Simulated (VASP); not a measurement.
# Na (Im-3m) in VASP: single point with revPBE

Aim: the single point of Na with revPBE.

Program: VASP 6.6.1. These are calculated values, not measurements. Logs are shortened: lines on timing, memory, paths and dates and some standing lists are left out, and cuts for length are marked.

## (1) The cell of the first run

Symmetry: Im-3m, No. 229, cubic system. The conventional cell has a = 4.282 Å, b = 4.282 Å, c = 4.282 Å, α = 90.00°, β = 90.00°, γ = 90.00°. Within 4.9 Å of Na (site symmetry m-3m) lie 14 Na at 3.71 to 4.28 Å.

## (2) Single point, revPBE

Input file INCAR:

```
SYSTEM = Na
PREC = Accurate ; ENCUT = 500
EDIFF = 1E-6 ; ISMEAR = 0
SIGMA = 0.1 ; LREAL = .FALSE.
LASPH = .TRUE. ; NELM = 120
ALGO = Normal ; ISIF = 2
LWAVE = .FALSE. ; LCHARG = .TRUE.
GGA = RE ; LELF = .TRUE.
LVHAR = .TRUE. ; NBANDS = 10
GGA_COMPAT = .FALSE.
```

Input file KPOINTS:

```
regular mesh
0
G
  9 9 9
  0 0 0
```

Input file POSCAR:

```
Na
1.0
   -2.1410000000      2.1410000000      2.1410000000
    2.1410000000     -2.1410000000      2.1410000000
    2.1410000000      2.1410000000     -2.1410000000
Na
1
Direct
    0.0000000000      0.0000000000      0.0000000000
```

Potentials or basis: VASP PAW PBE potentials, release 64 (Na_pv).

Started as:

```sh
> cat potpaw_PBE.64/Na_pv/POTCAR > POTCAR
> mpirun -np 1 vasp_std > vasp.out
```

OUTCAR:

```text
SYSTEM = Na
   PREC = Accurate
   ENCUT = 500
   EDIFF = 1E-6
   ISMEAR = 0
   LREAL = .FALSE.
   LASPH = .TRUE.
   NELM = 120
   ISIF = 2
   GGA = RE

 ion  position               nearest neighbor table
   1  0.000  0.000  0.000-

  LATTYP: Found a body centered cubic cell.
 ALAT       =     4.2820000000

  Lattice vectors:

 A1 = (  -2.1410000000,   2.1410000000,   2.1410000000)
 A2 = (   2.1410000000,  -2.1410000000,   2.1410000000)
 A3 = (   2.1410000000,   2.1410000000,  -2.1410000000)

Analysis of symmetry for initial positions (statically):
=====================================================================
 Subroutine PRICEL returns:
 Original cell was already a primitive cell.

 Routine SETGRP: Setting up the symmetry group for a
 body centered cubic supercell.

 Subroutine GETGRP returns: Found 48 space group operations
 (whereof 48 operations were pure point group operations)
 out of a pool of 48 trial point group operations.

The static configuration has the point symmetry O_h .

Analysis of symmetry for dynamics (positions and initial velocities):
=====================================================================
 Subroutine PRICEL returns:
 Original cell was already a primitive cell.

 Routine SETGRP: Setting up the symmetry group for a
 body centered cubic supercell.

 Subroutine GETGRP returns: Found 48 space group operations
 (whereof 48 operations were pure point group operations)
 out of a pool of 48 trial point group operations.

The dynamic configuration has the point symmetry O_h .

 Subroutine INISYM returns: Found 48 space group operations
 (whereof 48 operations are pure point group operations),
 and found     1 'primitive' translations

----------------------------------------------------------------------------------------

                                     Primitive cell

  volume of cell :      39.2564

  direct lattice vectors                    reciprocal lattice vectors
    -2.141000000  2.141000000  2.141000000     0.000000000  0.233535731  0.233535731
     2.141000000 -2.141000000  2.141000000     0.233535731  0.000000000  0.233535731
     2.141000000  2.141000000 -2.141000000     0.233535731  0.233535731  0.000000000

  length of vectors
     3.708320779  3.708320779  3.708320779     0.330269398  0.330269398  0.330269398

  position of ions in fractional coordinates (direct lattice)
     0.000000000  0.000000000  0.000000000
[... 79 lines left out ...]
   NSW    =      0    number of steps for IOM
   IBRION =     -1    ionic relax: 0-MD 1-quasi-New 2-CG
   NFREE  =      0    steps in history (QN), initial steepest desc. (CG)
   ISIF   =      2    stress and relaxation
   ISYM   =      2    0-nonsym 1-usesym 2-fastsym
   POTIM  = 0.5000    time-step for ionic-motion
   TEBEG  =    0.0;   TEEND  =   0.0 temperature during run
   PSTRESS=    0.0 pullay stress
   NELECT =       7.0000    total number of electrons
   NUPDOWN=      -1.0000    fix difference up-down
   EMIN   =  10.00;   EMAX   =-10.00  energy-range for DOS
   EFERMI =   0.00;   METHOD = LEGACY
   ISMEAR =     0;   SIGMA  =   0.10  broadening in eV -4-tet -1-fermi 0-gaus
   EFERMI_NEDOS =   21; number of points for ismear=-14 and -15
   IALGO  =     38    algorithm
   IMIX   =      4    mixing-type and parameters
     AMIX     =   0.40;   BMIX     =  1.00
     AMIX_MAG =   1.60;   BMIX_MAG =  1.00
  volume/ion in A,a.u.               =      39.26       264.91
  Fermi-wavevector in a.u.,A,eV,Ry     =   0.921448  1.741284 11.552251  0.849066
  Thomas-Fermi vector in A             =   2.046866
   LORBIT       =      0    0 simple, 1 ext, 2 COOP (PROOUT), +10 PAW based schemes
   GGA     = RE    functional components
   LHFCALC =     F    Hartree Fock is set to
   AEXX    =    0.0000 exact exchange contribution
   IVDW    =     0    specifies the selected vdW correction
   LEPSILON=     F    determine dielectric tensor
   LRPA    =     F    only Hartree local field effects (RPA)
 non-spin polarized calculation
 Gauss-broadening in eV      SIGMA  =   0.10
  energy-cutoff  :      500.00
  volume of cell :       39.26
 maximum number of plane-waves:      1009
   NGX = 13   NGY = 13   NGZ = 13

 number of electron       7.0000011 magnetization

 Free energy of the ion-electron system (eV)
  ---------------------------------------------------
  ext. energy  EPLUGINS =         0.00000000
  ---------------------------------------------------
  free energy    TOTEN  =        -1.20871356 eV

  energy without entropy =       -1.20662926  energy(sigma->0) =       -1.20767141

 E-fermi :   0.2519     XC(G=0):  -6.2342

 val. band max:        0.1657652351   @ k =  -0.3333   0.4444   0.1111
 cond. band min:       0.3557815430   @ k =   0.4444   0.0000   0.0000
 fundamental gap:      0.1900163079
 Fermi energy:         0.2519321863

 k-point     1 :       0.0000    0.0000    0.0000
  band No.  band energies     occupation
      1     -24.6864      2.00000
      2     -24.6864      2.00000
      3     -24.6864      2.00000
      4      -2.8805      2.00000
      5      11.6794      0.00000
      6      11.6794      0.00000
      7      11.6794      0.00000
      8      12.5916      0.00000
      9      12.5916      0.00000
     10      13.0677      0.00000
[... 287 lines left out ...]
 k-point    24 :      -0.4444   -0.4444    0.1111
  band No.  band energies     occupation
      1     -24.7121      2.00000
      2     -24.7003      2.00000
      3     -24.6910      2.00000
      4       1.5103      0.00000
      5       2.0029      0.00000
      6       5.3406      0.00000
      7       8.8115      0.00000
      8      10.5121      0.00000
      9      11.8300      0.00000
     10      12.8035      0.00000

 [... further k-points ...]

------------------------ aborting loop because EDIFF is reached ----------------------------------------

  FORCE on cell =-STRESS in cart. coord.  units (eV):
  Direction    XX          YY          ZZ          XY          YZ          ZX
  --------------------------------------------------------------------------------------
  -------------------------------------------------------------------------------------
  Total       -0.0022069     -0.0022069     -0.0022069     -0.0000000     -0.0000000      0.0000000
  in kB       -0.0900700     -0.0900700     -0.0900700     -0.0000000     -0.0000000      0.0000000
  external PRESSURE =      -0.0900700 kB  Pullay stress =       0.0000000 kB

 VOLUME and BASIS-vectors are now :
 -----------------------------------------------------------------------------
  energy-cutoff  :      500.00
  volume of cell :       39.26
      direct lattice vectors                 reciprocal lattice vectors
    -2.141000000  2.141000000  2.141000000     0.000000000  0.233535731  0.233535731
     2.141000000 -2.141000000  2.141000000     0.233535731  0.000000000  0.233535731
     2.141000000  2.141000000 -2.141000000     0.233535731  0.233535731  0.000000000

 POSITION                                       TOTAL-FORCE (eV/Angst)
 -----------------------------------------------------------------------------------
      0.00000      0.00000      0.00000        -0.000000      0.000000      0.000000
 -----------------------------------------------------------------------------------
    total drift:                               -0.000000     -0.000000     -0.000000

  FREE ENERGIE OF THE ION-ELECTRON SYSTEM (eV)
  ---------------------------------------------------
  free  energy   TOTEN  =        -1.2087135630 eV

  energy  without entropy=       -1.2066292612  energy(sigma->0) =       -1.20767141
```

OSZICAR:

```text
N       E                     dE             d eps       ncg     rms          rms(c)
DAV:   1     0.271319554042E+02    0.27132E+02   -0.37775E+03   702   0.572E+02
DAV:   2    -0.602494410193E+00   -0.27734E+02   -0.27583E+02   720   0.144E+02
DAV:   3    -0.120256410349E+01   -0.60007E+00   -0.59972E+00   880   0.234E+01
DAV:   4    -0.120729678682E+01   -0.47327E-02   -0.47323E-02   822   0.200E+00
DAV:   5    -0.120736618795E+01   -0.69401E-04   -0.69400E-04   828   0.234E-01    0.232E-01
DAV:   6    -0.120823854905E+01   -0.87236E-03   -0.28427E-04   852   0.159E-01    0.155E-01
DAV:   7    -0.120871216263E+01   -0.47361E-03   -0.10049E-03   788   0.303E-01    0.725E-03
DAV:   8    -0.120871323225E+01   -0.10696E-05   -0.64629E-06   848   0.306E-02    0.186E-03
DAV:   9    -0.120871356303E+01   -0.33078E-06   -0.18589E-07   542   0.379E-03
   1 F= -.12087136E+01 E0= -.12076714E+01  d E =-.208430E-02
```

It used 7.2 s of CPU time on 1 thread of Intel(R) Xeon(R) Processor (Emerald Rapids), with other jobs on the host.

What came out:

| Item | Value |
| --- | --- |
| Free energy | -1.2087 eV |
| Pressure | 0.0 GPa |
| Band gap on the k mesh | zero (an odd number of electrons rules out a gap without spin polarisation) |

Caveat: the PAW data sets were made with another functional, which shifts forces and pressure a little.

The gap in the log of VASP goes by the Fermi energy; the results here count the filled bands.